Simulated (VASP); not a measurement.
# ZrN (Fm-3m) in VASP: elastic constants with PBE

Aim: the elastic constants of ZrN with PBE.

All numbers are computed with VASP 6.6.1; they aren't measurements. Logs are shortened: lines on timing, memory, paths and dates and some standing lists are left out, and cuts for length are marked.

### 1 The cell of the first run

It takes space group Fm-3m (No. 225, cubic). The conventional cell has a = 4.555 Å, b = 4.555 Å, c = 4.555 Å, α = 90.00°, β = 90.00°, γ = 90.00°. Zr (site symmetry m-3m) has 6 N at 2.28 Å within 3.0 Å. N (site symmetry m-3m) has 6 Zr at 2.28 Å within 3.0 Å.

### 2 Elastic constants, PBE

Contents of INCAR:

```
SYSTEM = ZrN
PREC = Accurate
ENCUT = 600
EDIFF = 1E-8
ISMEAR = -1
SIGMA = 0.15
LREAL = .False.
LASPH = .True.
NELM = 120
ALGO = Normal
ISIF = 3
LWAVE = .False.
LCHARG = .False.
GGA = PE
IBRION = 6
NFREE = 2
POTIM = 0.015
NSW = 1
GGA_COMPAT = .False.
```

Contents of KPOINTS:

```
regular mesh
0
Gamma
  16 16 16
  0 0 0
```

Contents of POSCAR:

```
ZrN
1.0
    0.0000000000      2.2775803261      2.2775803261
    2.2775803261      0.0000000000      2.2775803261
    2.2775803261      2.2775803261      0.0000000000
Zr N
1 1
Direct
    0.0000000000      0.0000000000      0.0000000000
    0.5000000000      0.5000000000      0.5000000000
```

Potentials or basis: VASP PAW PBE potentials, release 64 (Zr_sv, N).

Run with:

```sh
> cat potpaw_PBE.64/Zr_sv/POTCAR potpaw_PBE.64/N/POTCAR > POTCAR
> mpirun -np 1 vasp_std > vasp.out
```

OUTCAR:

```text
SYSTEM = ZrN
   PREC = Accurate
   ENCUT = 600
   EDIFF = 1E-8
   ISMEAR = -1
   LREAL = .False.
   LASPH = .True.
   NELM = 120
   ISIF = 3
   GGA = PE
   IBRION = 6
   NFREE = 2
   POTIM = 0.015
   NSW = 1

 ion  position               nearest neighbor table
   1  0.000  0.000  0.000-   2 2.28   2 2.28   2 2.28   2 2.28   2 2.28   2 2.28
   2  0.500  0.500  0.500-   1 2.28   1 2.28   1 2.28   1 2.28   1 2.28   1 2.28

  LATTYP: Found a face centered cubic cell.
 ALAT       =     4.5551606522

  Lattice vectors:

 A1 = (   0.0000000000,   2.2775803261,   2.2775803261)
 A2 = (   2.2775803261,   0.0000000000,   2.2775803261)
 A3 = (   2.2775803261,   2.2775803261,   0.0000000000)

Analysis of symmetry for initial positions (statically):
=====================================================================
 Subroutine PRICEL returns:
 Original cell was already a primitive cell.

 Routine SETGRP: Setting up the symmetry group for a
 face centered cubic supercell.

 Subroutine GETGRP returns: Found 48 space group operations
 (whereof 48 operations were pure point group operations)
 out of a pool of 48 trial point group operations.

The static configuration has the point symmetry O_h .

Analysis of symmetry for dynamics (positions and initial velocities):
=====================================================================
 Subroutine PRICEL returns:
 Original cell was already a primitive cell.

 Routine SETGRP: Setting up the symmetry group for a
 face centered cubic supercell.

 Subroutine GETGRP returns: Found 48 space group operations
 (whereof 48 operations were pure point group operations)
 out of a pool of 48 trial point group operations.

The dynamic configuration has the point symmetry O_h .

 Subroutine INISYM returns: Found 48 space group operations
 (whereof 48 operations are pure point group operations),
 and found     1 'primitive' translations

----------------------------------------------------------------------------------------

                                     Primitive cell

  volume of cell :      23.6293

  direct lattice vectors                    reciprocal lattice vectors
     0.000000000  2.277580326  2.277580326    -0.219531225  0.219531225  0.219531225
     2.277580326  0.000000000  2.277580326     0.219531225 -0.219531225  0.219531225
     2.277580326  2.277580326  0.000000000     0.219531225  0.219531225 -0.219531225

  length of vectors
     3.220984987  3.220984987  3.220984987     0.380239236  0.380239236  0.380239236

  position of ions in fractional coordinates (direct lattice)
     0.000000000  0.000000000  0.000000000
     0.500000000  0.500000000  0.500000000

  ion indices of the primitive-cell ions
   primitive index   ion index
                 1           1
                 2           2

----------------------------------------------------------------------------------------

 KPOINTS: regular mesh

Automatic generation of k-mesh.
 Grid dimensions read from file:
 generate k-points for:   16   16   16

 Generating k-lattice:

  Cartesian coordinates                     Fractional coordinates (reciprocal lattice)
    -0.013720702  0.013720702  0.013720702     0.062500000  0.000000000  0.000000000
     0.013720702 -0.013720702  0.013720702     0.000000000  0.062500000  0.000000000
     0.013720702  0.013720702 -0.013720702     0.000000000  0.000000000  0.062500000

[... 112 lines left out ...]
  -------------------------------------------------------------------------------------
  Total        1.0561811      1.0561811      1.0561811      0.0000000      0.0000000     -0.0000000
  in kB       71.6139877     71.6139877     71.6139877      0.0000000      0.0000000     -0.0000000
  external PRESSURE =      71.6139877 kB  Pullay stress =       0.0000000 kB
[... 89 lines left out ...]
  FREE ENERGIE OF THE ION-ELECTRON SYSTEM (eV)
  ---------------------------------------------------
  free  energy   TOTEN  =       -20.3558907938 eV

  energy  without entropy=      -20.3097362658  energy(sigma->0) =      -20.33281353

[... ionic steps 4 to 14 ...]

--------------------------------------- Ionic step       15  -------------------------------------------

 number of electron      17.0000000 magnetization

------------------------ aborting loop because EDIFF is reached ----------------------------------------
[... 67 lines left out ...]
--------------------------------------- Ionic step       17  -------------------------------------------

 number of electron      17.0000000 magnetization

 Free energy of the ion-electron system (eV)
  ---------------------------------------------------
  ext. energy  EPLUGINS =         0.00000000
  ---------------------------------------------------
  free energy    TOTEN  =       -20.38098347 eV

  energy without entropy =      -20.33396065  energy(sigma->0) =      -20.35747206

 E-fermi :  12.2286     XC(G=0): -12.6065

 val. band max:       12.2175612975   @ k =   0.1875   0.0625   0.4375
 cond. band min:      12.2310685596   @ k =  -0.4375   0.3125   0.1250
 fundamental gap:      0.0135072621
 Fermi energy:        12.2286352768

 k-point     1 :       0.0000    0.0000    0.0000
  band No.  band energies     occupation
      1     -37.3130      2.00000
      2     -14.9144      2.00000
      3     -14.9140      2.00000
      4     -14.9140      2.00000
      5      -4.1345      2.00000
      6       9.5342      2.00000
      7       9.5342      2.00000
      8       9.5346      2.00000
      9      11.8170      1.87921
     10      11.8212      1.87594
     11      11.8212      1.87594
     12      13.8530      0.00004
[... 331 lines left out ...]
 k-point    24 :      -0.0625    0.0625    0.0000
  band No.  band energies     occupation
      1     -37.2979      2.00000
      2     -15.0417      2.00000
      3     -14.9439      2.00000
      4     -14.9154      2.00000
      5      -3.9181      2.00000
      6       8.6299      2.00000
      7       8.8611      2.00000
      8       9.1984      2.00000
      9      11.9571      1.71872
     10      12.0220      1.59723
     11      12.4021      0.47868
     12      14.2044      0.00000

 [... further k-points ...]

------------------------ aborting loop because EDIFF is reached ----------------------------------------

  FORCE on cell =-STRESS in cart. coord.  units (eV):
  Direction    XX          YY          ZZ          XY          YZ          ZX
  --------------------------------------------------------------------------------------
  -------------------------------------------------------------------------------------
  Total        1.0675458      1.0567859      1.0567859      0.0000000      0.0000000      0.0000000
  in kB       72.3845674     71.6549969     71.6549969      0.0000000      0.0000000      0.0000000
  external PRESSURE =      71.8981871 kB  Pullay stress =       0.0000000 kB
[... 17 lines left out ...]
  FREE ENERGIE OF THE ION-ELECTRON SYSTEM (eV)
  ---------------------------------------------------
  free  energy   TOTEN  =       -20.3809834667 eV

  energy  without entropy=      -20.3339606507  energy(sigma->0) =      -20.35747206

 INTERNAL STRAIN TENSORS FROM STRAINED CELLS
 ============================================

 INTERNAL STRAIN TENSOR FOR ION    1 for displacements in x,y,z  (eV/Angst):
          X           Y           Z          XY          YZ          ZX
  --------------------------------------------------------------------------------
  x     0.00000     0.00000     0.00000     0.00000    -0.00000     0.00000
  y    -0.00000     0.00000    -0.00000     0.00000     0.00000    -0.00000
  z     0.00000     0.00000     0.00000    -0.00000    -0.00000     0.00000

 INTERNAL STRAIN TENSORS FROM DISPLACED ATOMS
 ============================================

 INTERNAL STRAIN TENSOR FOR ION    1 for displacements in x,y,z  (eV/Angst):
          X           Y           Z          XY          YZ          ZX
  --------------------------------------------------------------------------------
  x     0.00000     0.00000     0.00000     0.00000     0.00000     0.00000
  y     0.00000     0.00000     0.00000     0.00000     0.00000     0.00000
  z     0.00000     0.00000     0.00000     0.00000     0.00000     0.00000

 INTERNAL STRAIN TENSOR FOR ION    2 for displacements in x,y,z  (eV/Angst):
          X           Y           Z          XY          YZ          ZX
  --------------------------------------------------------------------------------
  x     0.00000     0.00000     0.00000     0.00000     0.00000     0.00000
  y     0.00000     0.00000     0.00000     0.00000     0.00000     0.00000
  z     0.00000     0.00000     0.00000     0.00000     0.00000     0.00000

 Eigenvectors and eigenvalues of the dynamical matrix
 ----------------------------------------------------

   1 f  =   15.039102 THz    94.493467 2PiTHz  501.650460 cm-1    62.196702 meV
             X         Y         Z           dx          dy          dz
      0.000000  0.000000  0.000000    -0.203173   -0.302976   -0.000000
      2.277580  2.277580  2.277580     0.518574    0.773310   -0.000000
[... 21 lines left out ...]
   6 f/i=    0.000344 THz     0.002161 2PiTHz    0.011470 cm-1     0.001422 meV
             X         Y         Z           dx          dy          dz
      0.000000  0.000000  0.000000     0.724965   -0.480357    0.332581
      2.277580  2.277580  2.277580     0.284034   -0.188199    0.130302

--------------------------------------------------------------------------------------------------------

 ELASTIC MODULI CONTR FROM IONIC RELAXATION (kBar)
 Direction    XX          YY          ZZ          XY          YZ          ZX
 --------------------------------------------------------------------------------
 XX           0.0000      0.0000      0.0000      0.0000      0.0000      0.0000
 YY           0.0000      0.0000      0.0000      0.0000      0.0000      0.0000
 ZZ           0.0000      0.0000      0.0000      0.0000      0.0000      0.0000
 XY           0.0000      0.0000      0.0000      0.0000      0.0000      0.0000
 YZ           0.0000      0.0000      0.0000      0.0000      0.0000      0.0000
 ZX           0.0000      0.0000      0.0000      0.0000      0.0000      0.0000
 --------------------------------------------------------------------------------

 TOTAL ELASTIC MODULI (kBar)
 Direction    XX          YY          ZZ          XY          YZ          ZX
 --------------------------------------------------------------------------------
 XX        5929.5458   1119.0178   1119.0178     -0.0000     -0.0000      0.0000
 YY        1119.0178   5929.5458   1119.0178     -0.0000     -0.0000      0.0000
 ZZ        1119.0178   1119.0178   5929.5458     -0.0000     -0.0000      0.0000
 XY          -0.0000     -0.0000     -0.0000   1248.1857      0.0000      0.0000
 YZ          -0.0000     -0.0000     -0.0000      0.0000   1248.1857      0.0000
 ZX           0.0000      0.0000      0.0000      0.0000      0.0000   1248.1857
 --------------------------------------------------------------------------------
```

It took 45 min on 1 thread of AMD EPYC 7R13 (Zen 3), shared host; peak memory 0.71 GiB.

What came out:

```
Elastic constants C11, C12, C44 : 600, 119, 125 GPa
Voigt bulk modulus              : 279 GPa
Highest phonon frequency at Γ   : 502 cm⁻¹
```

Phonon frequencies in cm⁻¹ (negative: imaginary):
```tsv
q point	frequencies
(0.000, 0.000, 0.000)	0 0 0 502 502 502
```

Elastic tensor in Voigt notation (GPa, in the Cartesian axes of the cell as first typed):
```
600 119 119   0   0   0
119 600 119   0   0   0
119 119 600   0   0   0
  0   0   0 125   0   0
  0   0   0   0 125   0
  0   0   0   0   0 125
```

Clamped-ion elastic tensor (GPa):
```
600 119 119   0   0   0
119 600 119   0   0   0
119 119 600   0   0   0
  0   0   0 125   0   0
  0   0   0   0 125   0
  0   0   0   0   0 125
```

On the elastic constants: the cell is under a pressure of 7.2 GPa, the mean of the first three numbers on the first "in kB" line of OUTCAR. VASP's IBRION = 6 tables leave the pressure out of the nine constants of the upper-left block (C11, C12, …, C33). This is a convention, and it matters only for a stressed cell: the moduli and the test of stability need the slopes of stress against strain, which include it. So 7.2 GPa was added to those nine, and the others, such as C44, are unchanged. That makes C11 600 GPa in place of 593, and the Voigt bulk modulus 279 GPa in place of 272. The table in the OUTCAR excerpt is as VASP printed it.

Caveat: the cell is under stress, which shifts elastic constants.
